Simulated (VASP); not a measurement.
# CoO (Fm-3m) in VASP: notebook

The runs below take CoO through single point, with r2SCAN.

Everything below comes from runs of VASP 6.6.1. Logs are shortened: lines on timing, memory, paths and dates and some standing lists are left out, and cuts for length are marked.

## (1) The cell of the first run

Symmetry: Fm-3m, No. 225, cubic system. The conventional cell has a = 4.211 Å, b = 4.211 Å, c = 4.211 Å, α = 90.00°, β = 90.00°, γ = 90.00°. Co (site symmetry m-3m) has 6 O at 2.11 Å within 2.8 Å. O (site symmetry m-3m) has 6 Co at 2.11 Å within 2.8 Å.

## (2) Single point, r2SCAN, collinear spin, ferromagnetic start

Contents of POSCAR:

```
CoO
1.0
    0.0000000000      2.1054584591      2.1054584591
    2.1054584591      0.0000000000      2.1054584591
    2.1054584591      2.1054584591      0.0000000000
Co O
1 1
Direct
    0.0000000000      0.0000000000      0.0000000000
    0.5000000000      0.5000000000      0.5000000000
```

Contents of INCAR.step1:

```
PREC = Accurate
ENCUT = 660
ISMEAR = 0
SIGMA = 0.1
LREAL = F
LASPH = T
NELM = 200
ISPIN = 2
MAGMOM = 2.88 0.33
LMAXMIX = 4
NBANDS = 18
GGA = PE
ALGO = Normal
EDIFF = 1E-5
LWAVE = T
LCHARG = F
GGA_COMPAT = F
```

Contents of INCAR.step2:

```
PREC = Accurate
ENCUT = 660
EDIFF = 1E-6
ISMEAR = 0
SIGMA = 0.1
LREAL = F
LASPH = T
NELM = 200
ALGO = Normal
ISIF = 2
LWAVE = F
LCHARG = F
ISPIN = 2
MAGMOM = 2.88 0.33
LORBIT = 11
LMAXMIX = 4
METAGGA = R2SCAN
LMIXTAU = T
NBANDS = 18
ISTART = 1
GGA_COMPAT = F
```

Contents of KPOINTS:

```
Automatic mesh
0
Gamma
  16 16 16
```

Potentials or basis: VASP PAW PBE potentials, release 64 (Co, O).

Run with:

```
> cat potpaw_PBE.64/Co/POTCAR potpaw_PBE.64/O/POTCAR > POTCAR
> cp INCAR.step1 INCAR
> mpirun -np 1 vasp_std > vasp.out
> cp INCAR.step2 INCAR
> mpirun -np 1 vasp_std > vasp.out
```

OUTCAR:

```text
PREC = Accurate
   ENCUT = 660
   EDIFF = 1E-6
   ISMEAR = 0
   LREAL = F
   LASPH = T
   NELM = 200
   ISIF = 2
   ISPIN = 2
   LORBIT = 11
   METAGGA = R2SCAN
   ISTART = 1

 ion  position               nearest neighbor table
   1  0.000  0.000  0.000-   2 2.11   2 2.11   2 2.11   2 2.11   2 2.11   2 2.11
   2  0.500  0.500  0.500-   1 2.11   1 2.11   1 2.11   1 2.11   1 2.11   1 2.11

  LATTYP: Found a face centered cubic cell.
 ALAT       =     4.2109169182

  Lattice vectors:

 A1 = (   0.0000000000,   2.1054584591,   2.1054584591)
 A2 = (   2.1054584591,   0.0000000000,   2.1054584591)
 A3 = (   2.1054584591,   2.1054584591,   0.0000000000)

Analysis of symmetry for initial positions (statically):
=====================================================================
 Subroutine PRICEL returns:
 Original cell was already a primitive cell.

 Routine SETGRP: Setting up the symmetry group for a
 face centered cubic supercell.

 Subroutine GETGRP returns: Found 48 space group operations
 (whereof 48 operations were pure point group operations)
 out of a pool of 48 trial point group operations.

The static configuration has the point symmetry O_h .

Analysis of symmetry for dynamics (positions and initial velocities):
=====================================================================
 Subroutine PRICEL returns:
 Original cell was already a primitive cell.

 Routine SETGRP: Setting up the symmetry group for a
 face centered cubic supercell.

 Subroutine GETGRP returns: Found 48 space group operations
 (whereof 48 operations were pure point group operations)
 out of a pool of 48 trial point group operations.

The dynamic configuration has the point symmetry O_h .

Analysis of structural, dynamic, and magnetic symmetry:
=====================================================================
 Subroutine PRICEL returns:
 Original cell was already a primitive cell.

 Routine SETGRP: Setting up the symmetry group for a
 face centered cubic supercell.

 Subroutine GETGRP returns: Found 48 space group operations
 (whereof 48 operations were pure point group operations)
 out of a pool of 48 trial point group operations.

The overall configuration has the point symmetry O_h .

 Subroutine INISYM returns: Found 48 space group operations
 (whereof 48 operations are pure point group operations),
 and found     1 'primitive' translations

----------------------------------------------------------------------------------------

                                     Primitive cell

  volume of cell :      18.6668

  direct lattice vectors                    reciprocal lattice vectors
     0.000000000  2.105458459  2.105458459    -0.237477970  0.237477970  0.237477970
     2.105458459  0.000000000  2.105458459     0.237477970 -0.237477970  0.237477970
     2.105458459  2.105458459  0.000000000     0.237477970  0.237477970 -0.237477970

  length of vectors
     2.977567908  2.977567908  2.977567908     0.411323909  0.411323909  0.411323909

  position of ions in fractional coordinates (direct lattice)
     0.000000000  0.000000000  0.000000000
     0.500000000  0.500000000  0.500000000

  ion indices of the primitive-cell ions
   primitive index   ion index
                 1           1
                 2           2

----------------------------------------------------------------------------------------

 KPOINTS: Automatic mesh

Automatic generation of k-mesh.
 Grid dimensions read from file:
 generate k-points for:   16   16   16

 Generating k-lattice:

  Cartesian coordinates                     Fractional coordinates (reciprocal lattice)
    -0.014842373  0.014842373  0.014842373     0.062500000  0.000000000  0.000000000
     0.014842373 -0.014842373  0.014842373     0.000000000  0.062500000  0.000000000
     0.014842373  0.014842373 -0.014842373     0.000000000  0.000000000  0.062500000

  Length of vectors
     0.025707744  0.025707744  0.025707744

  Shift w.r.t. Gamma in fractional coordinates (k-lattice)
     0.000000000  0.000000000  0.000000000

 Subroutine IBZKPT returns following result:
 ===========================================

 Found    145 irreducible k-points:

 Following reciprocal coordinates:
            Coordinates               Weight
  0.000000  0.000000  0.000000      1.000000
  0.062500  0.000000  0.000000      8.000000
  0.125000  0.000000  0.000000      8.000000
  0.187500  0.000000  0.000000      8.000000
  0.250000  0.000000  0.000000      8.000000
  0.312500  0.000000  0.000000      8.000000
[... 16 lines left out ...]
 -0.125000  0.062500  0.000000     24.000000
 -0.062500  0.062500  0.000000     12.000000
 [... further k-points ...]
   k-points           NKPTS =    145   k-points in BZ     NKDIM =    145   number of bands    NBANDS=     18
   number of dos      NEDOS =    301   number of ions     NIONS =      2
   total plane-waves  NPLWV =  21952
   dimension x,y,z NGX =    28 NGY =   28 NGZ =   28
   dimension x,y,z NGXF=    56 NGYF=   56 NGZF=   56
   ions per type =               1   1
   NGX,Y,Z   is equivalent  to a cutoff of  15.63, 15.63, 15.63 a.u.
   NGXF,Y,Z  is equivalent  to a cutoff of  31.27, 31.27, 31.27 a.u.
 SYSTEM =  unknown system
   PREC   = accura    normal or accurate (medium, high low for compatibility)
   ISTART =      1    job   : 0-new  1-cont  2-samecut
   ICHARG =      0    charge: 1-file 2-atom 10-const
   ISPIN  =      2    spin polarized calculation?
   LNONCOLLINEAR =      F non collinear calculations
   LSORBIT =      F    spin-orbit coupling
   LASPH  =      T    aspherical Exc in radial PAW
   ENCUT  =  660.0 eV  48.51 Ry    6.96 a.u.   6.24  6.24  6.24*2*pi/ulx,y,z
   NELM   =    200;   NELMIN=  2; NELMDL=  0     # of ELM steps
   EDIFF  = 0.1E-05   stopping-criterion for ELM
   LREAL  =      F    real-space projection
   EDIFFG = 0.1E-04   stopping-criterion for IOM
   NSW    =      0    number of steps for IOM
   IBRION =     -1    ionic relax: 0-MD 1-quasi-New 2-CG
   NFREE  =      0    steps in history (QN), initial steepest desc. (CG)
   ISIF   =      2    stress and relaxation
   ISYM   =      2    0-nonsym 1-usesym 2-fastsym
   POTIM  = 0.5000    time-step for ionic-motion
   TEBEG  =    0.0;   TEEND  =   0.0 temperature during run
   PSTRESS=    0.0 pullay stress
   NELECT =      15.0000    total number of electrons
   NUPDOWN=      -1.0000    fix difference up-down
   EMIN   =  10.00;   EMAX   =-10.00  energy-range for DOS
   EFERMI =   0.00;   METHOD = LEGACY
   ISMEAR =     0;   SIGMA  =   0.10  broadening in eV -4-tet -1-fermi 0-gaus
   EFERMI_NEDOS =   21; number of points for ismear=-14 and -15
   IALGO  =     38    algorithm
   IMIX   =      4    mixing-type and parameters
     AMIX     =   0.40;   BMIX     =  1.00
     AMIX_MAG =   1.60;   BMIX_MAG =  1.00
  volume/ion in A,a.u.               =       9.33        62.98
  Fermi-wavevector in a.u.,A,eV,Ry     =   1.522002  2.876167 31.517764  2.316490
  Thomas-Fermi vector in A             =   2.630641
   LORBIT       =     11    0 simple, 1 ext, 2 COOP (PROOUT), +10 PAW based schemes
   METAGGA = R2SCAN    functional components
   LHFCALC =     F    Hartree Fock is set to
   AEXX    =    0.0000 exact exchange contribution
   IVDW    =     0    specifies the selected vdW correction
   LEPSILON=     F    determine dielectric tensor
   LRPA    =     F    only Hartree local field effects (RPA)
 spin polarized calculation
 Gauss-broadening in eV      SIGMA  =   0.10
  energy-cutoff  :      660.00
  volume of cell :       18.67
 maximum number of plane-waves:       736
 NGX is ok and might be reduce to    28

 number of electron      15.0000001 magnetization       3.0000384

 Free energy of the ion-electron system (eV)
  ---------------------------------------------------
  ext. energy  EPLUGINS =         0.00000000
  ---------------------------------------------------
  free energy    TOTEN  =       -21.07907864 eV

  energy without entropy =      -21.05964211  energy(sigma->0) =      -21.06936038

 E-fermi :   8.2747     XC(G=0): -13.3152

 val. band max:        8.2712487529   @ k =  -0.2500   0.2500   0.0000
 cond. band min:       8.2776677494   @ k =  -0.4375   0.3750   0.1250
 fundamental gap:      0.0064189966
 Fermi energy:         8.2747384610

 spin component 1

 k-point     1 :       0.0000    0.0000    0.0000
  band No.  band energies     occupation
      1     -13.3055      1.00000
      2       4.2087      1.00000
      3       4.2088      1.00000
      4       4.5879      1.00000
      5       4.5879      1.00000
      6       4.5879      1.00000
[... 10 lines left out ...]
     17      31.2892      0.00000
     18      34.3471      0.00000
[... 463 lines left out ...]
 k-point    24 :      -0.0625    0.0625    0.0000
  band No.  band energies     occupation
      1     -13.1955      1.00000
      2       3.3805      1.00000
      3       3.4532      1.00000
      4       4.0715      1.00000
      5       4.4905      1.00000
      6       4.6321      1.00000
[... 10 lines left out ...]
     17      32.7725      0.00000
     18      35.3710      0.00000

 [... further k-points ...]

 spin component 2

 k-point     1 :       0.0000    0.0000    0.0000
  band No.  band energies     occupation
      1     -12.7465      1.00000
      2       5.5629      1.00000
      3       5.5629      1.00000
      4       5.5629      1.00000
      5       7.0926      1.00000
      6       7.0926      1.00000
[... 10 lines left out ...]
     17      32.5714      0.00000
     18      35.6050      0.00000
[... 463 lines left out ...]
 k-point    24 :      -0.0625    0.0625    0.0000
  band No.  band energies     occupation
      1     -12.6301      1.00000
      2       4.6739      1.00000
      3       5.2013      1.00000
      4       5.2375      1.00000
      5       7.1497      1.00000
      6       7.3113      1.00000
[... 10 lines left out ...]
     17      33.9485      0.00000
     18      36.6529      0.00000

 [... further k-points ...]

------------------------ aborting loop because EDIFF is reached ----------------------------------------

  FORCE on cell =-STRESS in cart. coord.  units (eV):
  Direction    XX          YY          ZZ          XY          YZ          ZX
  --------------------------------------------------------------------------------------
  -------------------------------------------------------------------------------------
  Total       -0.0552545     -0.0552545     -0.0552545     -0.0000000     -0.0000000      0.0000000
  in kB       -4.7425089     -4.7425089     -4.7425089     -0.0000000     -0.0000000      0.0000000
  external PRESSURE =      -4.7425089 kB  Pullay stress =       0.0000000 kB

 VOLUME and BASIS-vectors are now :
 -----------------------------------------------------------------------------
  energy-cutoff  :      660.00
  volume of cell :       18.67
      direct lattice vectors                 reciprocal lattice vectors
     0.000000000  2.105458459  2.105458459    -0.237477970  0.237477970  0.237477970
     2.105458459  0.000000000  2.105458459     0.237477970 -0.237477970  0.237477970
     2.105458459  2.105458459  0.000000000     0.237477970  0.237477970 -0.237477970

 POSITION                                       TOTAL-FORCE (eV/Angst)
 -----------------------------------------------------------------------------------
      0.00000      0.00000      0.00000        -0.000000     -0.000000      0.000000
      2.10546      2.10546      2.10546         0.000000      0.000000     -0.000000
 -----------------------------------------------------------------------------------
    total drift:                                0.000000      0.000000      0.000000

  FREE ENERGIE OF THE ION-ELECTRON SYSTEM (eV)
  ---------------------------------------------------
  free  energy   TOTEN  =       -21.0790786446 eV

  energy  without entropy=      -21.0596421132  energy(sigma->0) =      -21.06936038

 total charge

# of ion       s       p       d       tot
------------------------------------------
    1        0.307   0.391   7.127   7.824
    2        1.553   3.498   0.000   5.050
--------------------------------------------------
tot          1.859   3.888   7.127  12.874

 magnetization (x)

# of ion       s       p       d       tot
------------------------------------------
    1        0.024   0.020   2.646   2.690
    2        0.030   0.263   0.000   0.293
--------------------------------------------------
tot          0.054   0.284   2.646   2.983
```

Run time: 14 min. Hardware: 1 thread of Oxide Virtual Turin-like, shared host; peak memory 0.23 GiB.

Results:

- Free energy: -21.0791 eV
- Pressure: -0.5 GPa
- Band gap on the k mesh: zero (filled and empty bands overlap)
- Net moment: 3.00 μB per cell
- Site moments: Co +2.69; O +0.29 μB
- Valence electrons inside the program's atomic spheres: Co 7.82; O 5.05

Caveat: the PAW data sets were made with another functional, which shifts forces and pressure a little; a cell with one magnetic atom can't hold antiferromagnetic order, which such compounds often take; semilocal functionals often make such compounds metallic where correlation or magnetic order opens a gap, which also shifts bond lengths. With open d or f shells a metallic result of r2SCAN can be an artefact of self-interaction; +U or a hybrid may open a gap.

## (3) Single point, r2SCAN, collinear spin, ferromagnetic start

POSCAR is that of step 2.

Contents of INCAR.step1:

```
PREC = Accurate
ENCUT = 660
ISMEAR = 0
SIGMA = 0.1
LREAL = False
LASPH = True
NELM = 200
ISPIN = 2
MAGMOM = 2.86 0.34
LMAXMIX = 4
NBANDS = 18
GGA = PE
ALGO = Normal
EDIFF = 1E-5
LWAVE = True
LCHARG = False
GGA_COMPAT = False
```

Contents of INCAR.step2:

```
PREC = Accurate
ENCUT = 660
EDIFF = 1E-6
ISMEAR = 0
SIGMA = 0.1
LREAL = False
LASPH = True
NELM = 200
ALGO = Normal
ISIF = 2
LWAVE = False
LCHARG = False
ISPIN = 2
MAGMOM = 2.86 0.34
LORBIT = 11
LMAXMIX = 4
METAGGA = R2SCAN
LMIXTAU = True
NBANDS = 18
ISTART = 1
GGA_COMPAT = False
```

Contents of KPOINTS:

```
Automatic mesh
0
Gamma
  18 18 18
```

Potentials or basis: VASP PAW PBE potentials, release 64 (Co, O).

Run with:

```
> cat potpaw_PBE.64/Co/POTCAR potpaw_PBE.64/O/POTCAR > POTCAR
> cp INCAR.step1 INCAR
> mpirun -np 1 vasp_std > vasp.out
> cp INCAR.step2 INCAR
> mpirun -np 1 vasp_std > vasp.out
```

It took 12 min on 1 thread of Oxide Virtual Turin-like, shared host; peak memory 0.26 GiB.

Results (log left out):

- Free energy: -21.0791 eV
- Pressure: -0.5 GPa
- Band gap on the k mesh: zero (filled and empty bands overlap)
- Net moment: 3.00 μB per cell
- Site moments: Co +2.69; O +0.29 μB
- Valence electrons inside the program's atomic spheres: Co 7.82; O 5.05

Levels at points of the mesh, in eV from the Fermi level:
Spin up:
```tsv
k point	band 7	band 8	band 9	band 10	band 11	band 12
(0.00, 0.00, 0.00)	-3.44	-3.44	-3.44	1.57	17.66	18.92
(0.50, 0.00, 0.00)	-2.32	-0.26	-0.26	5.65	10.34	14.34
(0.50, 0.50, 0.00)	-3.15	-2.69	-2.69	6.59	10.79	12.16
```
Spin down:
```csv
k point,band 3,band 4,band 5,band 6,band 7,band 8,band 9,band 10
"(0.00, 0.00, 0.00)",-2.71,-2.71,-1.18,-1.18,-1.18,0.98,0.98,2.38
"(0.50, 0.00, 0.00)",-4.82,-4.82,-0.11,-0.11,0.21,3.74,3.75,6.12
"(0.50, 0.50, 0.00)",-4.07,-4.07,-2.34,0.11,0.11,1.52,2.06,7.69
```

Caveat: the PAW data sets were made with another functional, which shifts forces and pressure a little; a cell with one magnetic atom can't hold antiferromagnetic order, which such compounds often take; semilocal functionals often make such compounds metallic where correlation or magnetic order opens a gap, which also shifts bond lengths. With open d or f shells a metallic result of r2SCAN can be an artefact of self-interaction; +U or a hybrid may open a gap.
